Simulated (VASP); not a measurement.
# K (Pm-3m) in VASP: further runs

K is run at these levels: PBEsol; tasks: single point, relaxation of cell and atoms.

Everything below comes from runs of VASP 6.6.1. Logs are shortened: lines on timing, memory, paths and dates and some standing lists are left out, and cuts for length are marked.

## Step 1: The cell of the first run

It takes space group Pm-3m (No. 221, cubic). The conventional cell has a = 3.907 Å, b = 3.907 Å, c = 3.907 Å, α = 90.00°, β = 90.00°, γ = 90.00°. K (site symmetry m-3m) has 6 K at 3.91 Å within 5.1 Å.

This isn't the form of K at room conditions, which is bcc.

## Step 2: Single point, PBEsol

Input file INCAR:

```
PREC     = Accurate       # precision mode
ENCUT    = 500            # plane-wave cutoff, eV
EDIFF    = 1E-6           # SCF threshold, eV
ISMEAR   = -1             # smearing method
SIGMA    = 0.08           # smearing width, eV
LREAL    = F              # projectors in reciprocal space
LASPH    = T              # aspherical terms in the spheres
NELM     = 120            # most SCF steps
ALGO     = Normal         # electronic algorithm
ISIF     = 2              # what is computed and relaxed
LWAVE    = F              # write WAVECAR
LCHARG   = F              # write CHGCAR
GGA      = PS             # functional
NBANDS   = 10             # bands
GGA_COMPAT= F
```

Input file KPOINTS:

```
Automatic mesh
0
Gamma
  10 10 10
```

Input file POSCAR:

```
K
1.0
    3.9070485740      0.0000000000      0.0000000000
    0.0000000000      3.9070485740      0.0000000000
    0.0000000000      0.0000000000      3.9070485740
K
1
Direct
    0.0000000000      0.0000000000      0.0000000000
```

Potentials or basis: VASP PAW PBE potentials, release 64 (K_sv).

Started as:

```sh
$ cat potpaw_PBE.64/K_sv/POTCAR > POTCAR
$ mpirun -np 1 vasp_std > vasp.out
```

OUTCAR:

```text
PREC = Accurate
   ENCUT = 500
   EDIFF = 1E-6
   ISMEAR = -1
   LREAL = F
   LASPH = T
   NELM = 120
   ISIF = 2
   GGA = PS

 ion  position               nearest neighbor table
   1  0.000  0.000  0.000-

  LATTYP: Found a simple cubic cell.
 ALAT       =     3.9070485740

  Lattice vectors:

 A1 = (   3.9070485740,   0.0000000000,   0.0000000000)
 A2 = (   0.0000000000,   3.9070485740,   0.0000000000)
 A3 = (   0.0000000000,   0.0000000000,   3.9070485740)

Analysis of symmetry for initial positions (statically):
=====================================================================
 Subroutine PRICEL returns:
 Original cell was already a primitive cell.

 Routine SETGRP: Setting up the symmetry group for a
 simple cubic supercell.

 Subroutine GETGRP returns: Found 48 space group operations
 (whereof 48 operations were pure point group operations)
 out of a pool of 48 trial point group operations.

The static configuration has the point symmetry O_h .

Analysis of symmetry for dynamics (positions and initial velocities):
=====================================================================
 Subroutine PRICEL returns:
 Original cell was already a primitive cell.

 Routine SETGRP: Setting up the symmetry group for a
 simple cubic supercell.

 Subroutine GETGRP returns: Found 48 space group operations
 (whereof 48 operations were pure point group operations)
 out of a pool of 48 trial point group operations.

The dynamic configuration has the point symmetry O_h .

 Subroutine INISYM returns: Found 48 space group operations
 (whereof 48 operations are pure point group operations),
 and found     1 'primitive' translations

----------------------------------------------------------------------------------------

                                     Primitive cell

  volume of cell :      59.6412

  direct lattice vectors                    reciprocal lattice vectors
     3.907048574  0.000000000  0.000000000     0.255947675  0.000000000  0.000000000
     0.000000000  3.907048574  0.000000000     0.000000000  0.255947675  0.000000000
     0.000000000  0.000000000  3.907048574     0.000000000  0.000000000  0.255947675

  length of vectors
     3.907048574  3.907048574  3.907048574     0.255947675  0.255947675  0.255947675

  position of ions in fractional coordinates (direct lattice)
     0.000000000  0.000000000  0.000000000

  ion indices of the primitive-cell ions
   primitive index   ion index
                 1           1

----------------------------------------------------------------------------------------

 KPOINTS: Automatic mesh

Automatic generation of k-mesh.
 Grid dimensions read from file:
 generate k-points for:   10   10   10

 Generating k-lattice:

  Cartesian coordinates                     Fractional coordinates (reciprocal lattice)
     0.025594768  0.000000000  0.000000000     0.100000000  0.000000000  0.000000000
     0.000000000  0.025594768  0.000000000     0.000000000  0.100000000  0.000000000
     0.000000000  0.000000000  0.025594768     0.000000000  0.000000000  0.100000000

  Length of vectors
     0.025594768  0.025594768  0.025594768

  Shift w.r.t. Gamma in fractional coordinates (k-lattice)
     0.000000000  0.000000000  0.000000000

 Subroutine IBZKPT returns following result:
 ===========================================

 Found     56 irreducible k-points:

 Following reciprocal coordinates:
            Coordinates               Weight
  0.000000  0.000000  0.000000      1.000000
  0.100000  0.000000  0.000000      6.000000
  0.200000  0.000000  0.000000      6.000000
  0.300000  0.000000  0.000000      6.000000
  0.400000  0.000000  0.000000      6.000000
  0.500000  0.000000  0.000000      3.000000
[... 16 lines left out ...]
  0.200000  0.100000  0.100000     24.000000
  0.300000  0.100000  0.100000     24.000000
 [... further k-points ...]
   k-points           NKPTS =     56   k-points in BZ     NKDIM =     56   number of bands    NBANDS=     10
   number of dos      NEDOS =    301   number of ions     NIONS =      1
   total plane-waves  NPLWV =  21952
   dimension x,y,z NGX =    28 NGY =   28 NGZ =   28
   dimension x,y,z NGXF=    56 NGYF=   56 NGZF=   56
   ions per type =               1
   NGX,Y,Z   is equivalent  to a cutoff of  11.91, 11.91, 11.91 a.u.
   NGXF,Y,Z  is equivalent  to a cutoff of  23.83, 23.83, 23.83 a.u.
 SYSTEM =  unknown system
   PREC   = accura    normal or accurate (medium, high low for compatibility)
   ISTART =      0    job   : 0-new  1-cont  2-samecut
   ICHARG =      2    charge: 1-file 2-atom 10-const
   ISPIN  =      1    spin polarized calculation?
   LNONCOLLINEAR =      F non collinear calculations
   LSORBIT =      F    spin-orbit coupling
   LASPH  =      T    aspherical Exc in radial PAW
   ENCUT  =  500.0 eV  36.75 Ry    6.06 a.u.   7.12  7.12  7.12*2*pi/ulx,y,z
   NELM   =    120;   NELMIN=  2; NELMDL= -5     # of ELM steps
   EDIFF  = 0.1E-05   stopping-criterion for ELM
   LREAL  =      F    real-space projection
   EDIFFG = 0.1E-04   stopping-criterion for IOM
   NSW    =      0    number of steps for IOM
   IBRION =     -1    ionic relax: 0-MD 1-quasi-New 2-CG
   NFREE  =      0    steps in history (QN), initial steepest desc. (CG)
   ISIF   =      2    stress and relaxation
   ISYM   =      2    0-nonsym 1-usesym 2-fastsym
   POTIM  = 0.5000    time-step for ionic-motion
   TEBEG  =    0.0;   TEEND  =   0.0 temperature during run
   PSTRESS=    0.0 pullay stress
   NELECT =       9.0000    total number of electrons
   NUPDOWN=      -1.0000    fix difference up-down
   EMIN   =  10.00;   EMAX   =-10.00  energy-range for DOS
   EFERMI =   0.00;   METHOD = LEGACY
   ISMEAR =    -1;   SIGMA  =   0.08  broadening in eV -4-tet -1-fermi 0-gaus
   EFERMI_NEDOS =   21; number of points for ismear=-14 and -15
   IALGO  =     38    algorithm
   IMIX   =      4    mixing-type and parameters
     AMIX     =   0.40;   BMIX     =  1.00
     AMIX_MAG =   1.60;   BMIX_MAG =  1.00
  volume/ion in A,a.u.               =      59.64       402.48
  Fermi-wavevector in a.u.,A,eV,Ry     =   0.871579  1.647046 10.335670  0.759650
  Thomas-Fermi vector in A             =   1.990707
   LORBIT       =      0    0 simple, 1 ext, 2 COOP (PROOUT), +10 PAW based schemes
   GGA     = PS    functional components
   LHFCALC =     F    Hartree Fock is set to
   AEXX    =    0.0000 exact exchange contribution
   IVDW    =     0    specifies the selected vdW correction
   LEPSILON=     F    determine dielectric tensor
   LRPA    =     F    only Hartree local field effects (RPA)
 non-spin polarized calculation
  energy-cutoff  :      500.00
  volume of cell :       59.64
 maximum number of plane-waves:      1529
   NGX = 15   NGY = 15   NGZ = 15

 number of electron       8.9999998 magnetization

 Free energy of the ion-electron system (eV)
  ---------------------------------------------------
  ext. energy  EPLUGINS =         0.00000000
  ---------------------------------------------------
  free energy    TOTEN  =        -0.98718605 eV

  energy without entropy =       -0.97227218  energy(sigma->0) =       -0.97972912

 E-fermi :   0.3942     XC(G=0):  -6.2446

 val. band max:        0.3839299328   @ k =   0.5000   0.0000   0.0000
 cond. band min:       0.4196032553   @ k =   0.4000   0.3000   0.0000
 fundamental gap:      0.0356733225
 Fermi energy:         0.3941518578

 k-point     1 :       0.0000    0.0000    0.0000
  band No.  band energies     occupation
      1     -31.7611      2.00000
      2     -15.2138      2.00000
      3     -15.2138      2.00000
      4     -15.2138      2.00000
      5      -2.1024      2.00000
      6       3.2395      0.00000
      7       3.2395      0.00000
      8       7.1957      0.00000
      9       7.1957      0.00000
     10       7.1957      0.00000

 k-point     2 :       0.1000    0.0000    0.0000
  band No.  band energies     occupation
      1     -31.7597      2.00000
      2     -15.2349      2.00000
      3     -15.2119      2.00000
      4     -15.2119      2.00000
      5      -1.9844      2.00000
      6       3.1941      0.00000
      7       3.2943      0.00000
      8       6.7875      0.00000
      9       6.7875      0.00000
     10       7.2124      0.00000

 k-point     3 :       0.2000    0.0000    0.0000
  band No.  band energies     occupation
      1     -31.7560      2.00000
      2     -15.2897      2.00000
      3     -15.2072      2.00000
      4     -15.2072      2.00000
      5      -1.6398      2.00000
      6       2.9315      0.00000
      7       3.4475      0.00000
      8       6.2174      0.00000
      9       6.2174      0.00000
     10       7.0342      0.00000

 k-point     4 :       0.3000    0.0000    0.0000
  band No.  band energies     occupation
      1     -31.7514      2.00000
      2     -15.3563      2.00000
      3     -15.2013      2.00000
      4     -15.2013      2.00000
      5      -1.0929      2.00000
      6       2.2916      0.00000
      7       3.6608      0.00000
      8       5.7590      0.00000
      9       5.7590      0.00000
     10       7.1188      0.00000

 k-point     5 :       0.4000    0.0000    0.0000
  band No.  band energies     occupation
      1     -31.7477      2.00000
      2     -15.4093      2.00000
      3     -15.1966      2.00000
      4     -15.1966      2.00000
      5      -0.3772      1.99987
      6       1.4077      0.00001
      7       3.8600      0.00000
      8       5.4682      0.00000
      9       5.4682      0.00000
     10       7.3583      0.00000

 k-point     6 :       0.5000    0.0000    0.0000
  band No.  band energies     occupation
      1     -31.7463      2.00000
      2     -15.4294      2.00000
      3     -15.1948      2.00000
      4     -15.1948      2.00000
      5       0.3839      1.06380
      6       0.5719      0.19553
      7       3.9445      0.00000
      8       5.3688      0.00000
      9       5.3688      0.00000
     10       7.3763      0.00000
[... 183 lines left out ...]
 k-point    21 :       0.5000    0.5000    0.0000
  band No.  band energies     occupation
      1     -31.7319      2.00000
      2     -15.3982      2.00000
      3     -15.3982      2.00000
      4     -15.1769      2.00000
      5       1.2206      0.00007
      6       2.8483      0.00000
      7       3.0924      0.00000
      8       3.0924      0.00000
      9       5.8829      0.00000
     10       5.8829      0.00000

 k-point    22 :       0.1000    0.1000    0.1000
  band No.  band energies     occupation
      1     -31.7569      2.00000
      2     -15.2337      2.00000
      3     -15.2297      2.00000
      4     -15.2297      2.00000
      5      -1.7518      2.00000
      6       3.2742      0.00000
      7       3.2742      0.00000
      8       6.0130      0.00000
      9       6.6249      0.00000
     10       6.6249      0.00000

 k-point    23 :       0.2000    0.1000    0.1000
  band No.  band energies     occupation
      1     -31.7532      2.00000
      2     -15.2854      2.00000
      3     -15.2271      2.00000
      4     -15.2248      2.00000
      5      -1.4142      2.00000
      6       3.0669      0.00000
      7       3.4301      0.00000
      8       5.5528      0.00000
      9       6.0057      0.00000
     10       6.6861      0.00000

 k-point    24 :       0.3000    0.1000    0.1000
  band No.  band energies     occupation
      1     -31.7487      2.00000
      2     -15.3512      2.00000
      3     -15.2209      2.00000
      4     -15.2186      2.00000
      5      -0.8788      2.00000
      6       2.4432      0.00000
      7       3.6616      0.00000
      8       5.4138      0.00000
      9       5.4639      0.00000
     10       6.7875      0.00000

 [... further k-points ...]

------------------------ aborting loop because EDIFF is reached ----------------------------------------

  FORCE on cell =-STRESS in cart. coord.  units (eV):
  Direction    XX          YY          ZZ          XY          YZ          ZX
  --------------------------------------------------------------------------------------
  -------------------------------------------------------------------------------------
  Total        0.4075879      0.4075879      0.4075879      0.0000000      0.0000000     -0.0000000
  in kB       10.9492764     10.9492764     10.9492764      0.0000000      0.0000000     -0.0000000
  external PRESSURE =      10.9492764 kB  Pullay stress =       0.0000000 kB

 VOLUME and BASIS-vectors are now :
 -----------------------------------------------------------------------------
  energy-cutoff  :      500.00
  volume of cell :       59.64
      direct lattice vectors                 reciprocal lattice vectors
     3.907048574  0.000000000  0.000000000     0.255947675  0.000000000  0.000000000
     0.000000000  3.907048574  0.000000000     0.000000000  0.255947675  0.000000000
     0.000000000  0.000000000  3.907048574     0.000000000  0.000000000  0.255947675

 POSITION                                       TOTAL-FORCE (eV/Angst)
 -----------------------------------------------------------------------------------
      0.00000      0.00000      0.00000         0.000000      0.000000      0.000000
 -----------------------------------------------------------------------------------
    total drift:                               -0.000000     -0.000000     -0.000000

  FREE ENERGIE OF THE ION-ELECTRON SYSTEM (eV)
  ---------------------------------------------------
  free  energy   TOTEN  =        -0.9871860510 eV

  energy  without entropy=       -0.9722721839  energy(sigma->0) =       -0.97972912
```

Run time: 19 s. Hardware: 1 thread of Intel Xeon 8481C, shared host; peak memory 0.17 GiB.

What came out:

```
Free energy            : -0.9872 eV
Pressure               : 1.1 GPa
Band gap on the k mesh : zero (an odd number of electrons rules out a gap without spin polarisation)
```

Caveat: the PAW data sets were made with another functional, which shifts forces and pressure a little.

(Part 1 of 2 ends here.)

The gap in the log of VASP goes by the Fermi energy; the results here count the filled bands.